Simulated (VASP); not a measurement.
# FeAsO3 (P1) in VASP: single point with r2SCAN

Aim: the single point of FeAsO3 with r2SCAN.

All numbers are computed with VASP 6.6.1; they aren't measurements. Logs are shortened: lines on timing, memory, paths and dates and some standing lists are left out, and cuts for length are marked.

## 1. The cell of the first run

The typed cell holds 10 atoms: a = 5.338 Å, b = 5.387 Å, c = 5.338 Å, α = 119.69°, β = 120.00°, γ = 90.00°.

## 2. Single point, r2SCAN

File POSCAR:

```
FeAsO3
1.0
    5.3376856700      0.0000000000      0.0000000000
   -0.0000477200      3.1580005600     -4.3647968800
   -2.6687468900      1.5225839000      4.3647968800
As Fe O
2 2 6
Direct
    0.0863000000      0.5418600000      0.7375300000
    0.5868000000      0.0422000000      0.7379000000
    0.3075000000      0.2047000000      0.1768000000
    0.8055000000      0.7033000000      0.1790000000
    0.0160000000      0.4080000000      0.2060000000
    0.4640000000      0.3930000000      0.0410000000
    0.5290000000      0.9030000000      0.0640000000
    0.6330000000      0.4000000000      0.6630000000
    0.9840000000      0.8880000000      0.6520000000
    0.1160000000      0.8850000000      0.2040000000
```

File INCAR.step1:

```
ALGO = Normal
EDIFF = 1E-4
ENCUT = 520
GGA = PE
ISMEAR = 0
LASPH = T
LCHARG = F
LREAL = F
LWAVE = T
NBANDS = 42
NELM = 100
PREC = Accurate
SIGMA = 0.0398
```

File INCAR.step2:

```
ALGO = Normal
EDIFF = 1E-6
ENCUT = 520
ISIF = 2
ISMEAR = 0
ISTART = 1
LASPH = T
LCHARG = F
LMIXTAU = T
LREAL = F
LWAVE = F
METAGGA = R2SCAN
NBANDS = 42
NELM = 100
PREC = Accurate
SIGMA = 0.0398
```

File KPOINTS:

```
Automatic mesh
0
Gamma
  4 4 5
  0.5 0 0.5
```

Potentials or basis: VASP PAW PBE potentials, release 64 (As, Fe, O).

On the command line:

```sh
cat potpaw_PBE.64/As/POTCAR potpaw_PBE.64/Fe/POTCAR potpaw_PBE.64/O/POTCAR > POTCAR
cp INCAR.step1 INCAR
mpirun -np 1 vasp_std > vasp.out
cp INCAR.step2 INCAR
mpirun -np 1 vasp_std > vasp.out
```

OUTCAR:

```text
EDIFF = 1E-6
   ENCUT = 520
   ISIF = 2
   ISMEAR = 0
   ISTART = 1
   LASPH = T
   LREAL = F
   METAGGA = R2SCAN
   NELM = 100
   PREC = Accurate

 ion  position               nearest neighbor table
   1  0.086  0.542  0.738-   9 2.14  10 2.17   7 2.22   8 2.31   6 2.31   5 2.37   3 2.93
   2  0.587  0.042  0.738-   6 2.16   5 2.18   8 2.19   7 2.35  10 2.37   4 2.92
   3  0.307  0.205  0.177-   6 1.89   8 1.91   5 1.93   7 2.04   9 2.04  10 2.10   1 2.93
   4  0.806  0.703  0.179-  10 1.84   9 1.84   7 1.86   5 1.97   6 2.02   8 2.03   2 2.92
   5  0.016  0.408  0.206-   3 1.93   4 1.97   2 2.18   1 2.37
   6  0.464  0.393  0.041-   3 1.89   4 2.02   2 2.16   1 2.31
   7  0.529  0.903  0.064-   4 1.86   3 2.04   1 2.22   2 2.35
   8  0.633  0.400  0.663-   3 1.91   4 2.03   2 2.19   1 2.31
   9  0.984  0.888  0.652-   4 1.84   3 2.04   1 2.14
  10  0.116  0.885  0.204-   4 1.84   3 2.10   1 2.17   2 2.37

  LATTYP: Found a base centered monoclinic cell.
 ALAT       =    17.9437863250
 B/A-ratio  =     0.2974670771
 C/A-ratio  =     0.3002393983
 COS(beta)  =    -0.9062850947

  Lattice vectors:

 A1 = (   2.6688423300,  -7.8385850200,   4.3647968800)
 A2 = (  -2.6688433400,  -7.8385850200,   4.3647968800)
 A3 = (  -0.0000477200,   3.1580005600,  -4.3647968800)

Analysis of symmetry for initial positions (statically):
=====================================================================
 Subroutine PRICEL returns:
 Original cell was already a primitive cell.

 Routine SETGRP: Setting up the symmetry group for a
 base centered monoclinic supercell.

 Subroutine GETGRP returns: Found  1 space group operations
 (whereof  1 operations were pure point group operations)
 out of a pool of  4 trial point group operations.

The static configuration has the point symmetry C_1 .

Analysis of symmetry for dynamics (positions and initial velocities):
=====================================================================
 Subroutine PRICEL returns:
 Original cell was already a primitive cell.

 Routine SETGRP: Setting up the symmetry group for a
 base centered monoclinic supercell.

 Subroutine GETGRP returns: Found  1 space group operations
 (whereof  1 operations were pure point group operations)
 out of a pool of  4 trial point group operations.

The dynamic configuration has the point symmetry C_1 .

 Subroutine INISYM returns: Found  1 space group operations
 (whereof  1 operations are pure point group operations),
 and found     1 'primitive' translations

----------------------------------------------------------------------------------------

                                     Primitive cell

  volume of cell :     109.0479

  direct lattice vectors                    reciprocal lattice vectors
     5.337685670  0.000000000  0.000000000     0.187347113  0.106822336  0.077285625
    -0.000047720  3.158000560 -4.364796880     0.000000000  0.213648532 -0.074527595
    -2.668746890  1.522583900  4.364796880     0.000000000  0.213648532  0.154578140

  length of vectors
     5.337685670  5.387431609  5.337782639     0.229091728  0.226274298  0.263704563

  position of ions in fractional coordinates (direct lattice)
     0.086300000  0.541860000  0.737530000
     0.586800000  0.042200000  0.737900000
     0.307500000  0.204700000  0.176800000
     0.805500000  0.703300000  0.179000000
     0.016000000  0.408000000  0.206000000
     0.464000000  0.393000000  0.041000000
     0.529000000  0.903000000  0.064000000
     0.633000000  0.400000000  0.663000000
     0.984000000  0.888000000  0.652000000
     0.116000000  0.885000000  0.204000000

  ion indices of the primitive-cell ions
   primitive index   ion index
                 1           1
                 2           2
                 3           3
                 4           4
                 5           5
                 6           6
                 7           7
                 8           8
                 9           9
                10          10

[... 27 lines left out ...]
|           WW  WW  A    A  R   R   N   NN  II  N   NN  G    G                |
|           W    W  A    A  R    R  N    N  II  N    N   GGGG   !!!           |
|                                                                             |
|     Your reciprocal lattice and k-lattice belong to different lattice       |
|     classes:                                                                |
|                                                                             |
|        The reciprocal lattice is base-centered monoclinic,                  |
|        whereas your k-lattice is triclinic.                                 |
|                                                                             |
|     Results are often still useful ...                                      |
|                                                                             |
 -----------------------------------------------------------------------------

 WARNING: IBZKPT: internal override: KBLOWUP is changed to .FALSE.
      ... skipping the blow-up phase ...

 Subroutine IBZKPT returns following result:
 ===========================================

 Found     40 irreducible k-points:

 Following reciprocal coordinates:
            Coordinates               Weight
  0.125000  0.000000  0.100000      2.000000
  0.375000 -0.000000  0.100000      2.000000
 -0.375000  0.000000  0.100000      2.000000
 -0.125000  0.000000  0.100000      2.000000
  0.125000  0.250000  0.100000      2.000000
  0.375000  0.250000  0.100000      2.000000
[... 16 lines left out ...]
 -0.375000  0.250000  0.300000      2.000000
 -0.125000  0.250000  0.300000      2.000000
 [... further k-points ...]
   k-points           NKPTS =     40   k-points in BZ     NKDIM =     40   number of bands    NBANDS=     42
   number of dos      NEDOS =    301   number of ions     NIONS =     10
   total plane-waves  NPLWV =  64000
   dimension x,y,z NGX =    40 NGY =   40 NGZ =   40
   dimension x,y,z NGXF=    80 NGYF=   80 NGZF=   80
   ions per type =               2   2   6
   NGX,Y,Z   is equivalent  to a cutoff of  12.46, 12.34, 12.46 a.u.
   NGXF,Y,Z  is equivalent  to a cutoff of  24.92, 24.69, 24.92 a.u.
 SYSTEM =  unknown system
   PREC   = accura    normal or accurate (medium, high low for compatibility)
   ISTART =      1    job   : 0-new  1-cont  2-samecut
   ICHARG =      0    charge: 1-file 2-atom 10-const
   ISPIN  =      1    spin polarized calculation?
   LNONCOLLINEAR =      F non collinear calculations
   LSORBIT =      F    spin-orbit coupling
   LASPH  =      T    aspherical Exc in radial PAW
   ENCUT  =  520.0 eV  38.22 Ry    6.18 a.u.   9.92 10.02  9.92*2*pi/ulx,y,z
   NELM   =    100;   NELMIN=  2; NELMDL=  0     # of ELM steps
   EDIFF  = 0.1E-05   stopping-criterion for ELM
   LREAL  =      F    real-space projection
   EDIFFG = 0.1E-04   stopping-criterion for IOM
   NSW    =      0    number of steps for IOM
   IBRION =     -1    ionic relax: 0-MD 1-quasi-New 2-CG
   NFREE  =      0    steps in history (QN), initial steepest desc. (CG)
   ISIF   =      2    stress and relaxation
   ISYM   =      2    0-nonsym 1-usesym 2-fastsym
   POTIM  = 0.5000    time-step for ionic-motion
   TEBEG  =    0.0;   TEEND  =   0.0 temperature during run
   PSTRESS=    0.0 pullay stress
   NELECT =      62.0000    total number of electrons
   NUPDOWN=      -1.0000    fix difference up-down
   EMIN   =  10.00;   EMAX   =-10.00  energy-range for DOS
   EFERMI =   0.00;   METHOD = LEGACY
   ISMEAR =     0;   SIGMA  =   0.04  broadening in eV -4-tet -1-fermi 0-gaus
   EFERMI_NEDOS =   21; number of points for ismear=-14 and -15
   IALGO  =     38    algorithm
   IMIX   =      4    mixing-type and parameters
     AMIX     =   0.40;   BMIX     =  1.00
     AMIX_MAG =   1.60;   BMIX_MAG =  1.00
  volume/ion in A,a.u.               =      10.90        73.59
  Fermi-wavevector in a.u.,A,eV,Ry     =   1.356229  2.562901 25.025972  1.839357
  Thomas-Fermi vector in A             =   2.483250
   LORBIT       =      0    0 simple, 1 ext, 2 COOP (PROOUT), +10 PAW based schemes
   METAGGA = R2SCAN    functional components
   LHFCALC =     F    Hartree Fock is set to
   AEXX    =    0.0000 exact exchange contribution
   IVDW    =     0    specifies the selected vdW correction
   LEPSILON=     F    determine dielectric tensor
   LRPA    =     F    only Hartree local field effects (RPA)
 non-spin polarized calculation
 Gauss-broadening in eV      SIGMA  =   0.04
  energy-cutoff  :      520.00
  volume of cell :      109.05
 maximum number of plane-waves:      2949
   NGX = 19   NGY = 21   NGZ = 19

 number of electron      61.9999997 magnetization

 Free energy of the ion-electron system (eV)
  ---------------------------------------------------
  ext. energy  EPLUGINS =         0.00000000
  ---------------------------------------------------
  free energy    TOTEN  =      -102.47608315 eV

  energy without entropy =     -102.47044588  energy(sigma->0) =     -102.47326452

 E-fermi :   4.7029     XC(G=0): -11.9690

 val. band max:        4.6956962941   @ k =  -0.3750   0.2500   0.3000
 cond. band min:       4.7064829454   @ k =   0.3750  -0.0000   0.5000
 fundamental gap:      0.0107866513
 Fermi energy:         4.7028659872

 k-point     1 :       0.1250    0.0000    0.1000
  band No.  band energies     occupation
      1     -16.5422      2.00000
      2     -15.1446      2.00000
      3     -14.8597      2.00000
      4     -14.7324      2.00000
      5     -14.6242      2.00000
      6     -14.5744      2.00000
[... 1069 lines left out ...]
     41       8.4806      0.00000
     42       8.7329      0.00000

 [... further k-points ...]
[... 5 lines left out ...]
  --------------------------------------------------------------------------------------
  -------------------------------------------------------------------------------------
  Total       -9.7047880    -12.3693903     -9.8475690      0.3447259      1.1206910      0.2952101
  in kB     -142.5868631   -181.7363312   -144.6846618      5.0648590     16.4656674      4.3373522
  external PRESSURE =    -156.3359521 kB  Pullay stress =       0.0000000 kB

 VOLUME and BASIS-vectors are now :
 -----------------------------------------------------------------------------
  energy-cutoff  :      520.00
  volume of cell :      109.05
      direct lattice vectors                 reciprocal lattice vectors
     5.337685670  0.000000000  0.000000000     0.187347113  0.106822336  0.077285625
    -0.000047720  3.158000560 -4.364796880     0.000000000  0.213648532 -0.074527595
    -2.668746890  1.522583900  4.364796880     0.000000000  0.213648532  0.154578140

 POSITION                                       TOTAL-FORCE (eV/Angst)
 -----------------------------------------------------------------------------------
     -1.50766      2.83415      0.85406        -0.224195      2.419443     -0.949997
      1.16288      1.25678      3.03659        -0.204047      2.724353     -0.881901
      1.16949      0.91564     -0.12178         0.048191     -1.181631      0.418343
      3.82177      2.49356     -2.28846         0.340152     -1.720320      0.444520
     -0.46438      1.60212     -0.88169        -0.473285     -1.219142      0.661997
      2.36725      1.30352     -1.53641         0.556943     -0.614455     -0.133725
      2.65279      2.94912     -3.66206        -0.743779     -0.529290     -0.719010
      1.60936      2.27267      1.14794         0.027258     -0.490629      0.470643
      3.51222      3.79703     -1.03009        -0.933365      0.446750      1.267059
      0.07470      3.10544     -2.97243         1.606127      0.164921     -0.577928
 -----------------------------------------------------------------------------------
    total drift:                                0.000642     -0.000947     -0.000740

  FREE ENERGIE OF THE ION-ELECTRON SYSTEM (eV)
  ---------------------------------------------------
  free  energy   TOTEN  =      -102.4760831503 eV

  energy  without entropy=     -102.4704458846  energy(sigma->0) =     -102.47326452
```

It took 12 min on 1 thread of Intel Xeon Platinum 8488C (Sapphire Rapids), shared host; peak memory 0.35 GiB.

What came out:

```yaml
Free_energy: -102.4761 eV
Pressure: -15.6 GPa
Largest_force: 2.871 eV/Å
Band_gap_on_the_k_mesh: zero (band 31 reaches 4.78 eV, above the bottom of band 32 at 4.59 eV)
```

Forces in eV/Å, atoms in the order of the input:
```
As  -0.224  2.419 -0.950
As  -0.204  2.724 -0.882
Fe   0.048 -1.182  0.418
Fe   0.340 -1.720  0.445
O   -0.473 -1.219  0.662
O    0.557 -0.614 -0.134
O   -0.744 -0.529 -0.719
O    0.027 -0.491  0.471
O   -0.933  0.447  1.267
O    1.606  0.165 -0.578
```

Stress tensor (GPa, compression positive):
```
-14.26   0.51   0.43
  0.51 -18.17   1.65
  0.43   1.65 -14.47
```

Levels at points of the mesh, in eV from the Fermi level:
```
           k point  band 28  band 29  band 30  band 31  band 32  band 33  band 34  band 35
(0.12, 0.00, 0.10)    -0.68    -0.42    -0.37    -0.21     0.01     1.32     1.57     2.75
```

Caveat: the PAW data sets were made with another functional, which shifts forces and pressure a little; the run has no spin polarisation; semilocal functionals often make such compounds metallic where correlation or magnetic order opens a gap, which also shifts bond lengths. Spin polarisation is off, so any magnetic state and its effect on volume and gap are missing.
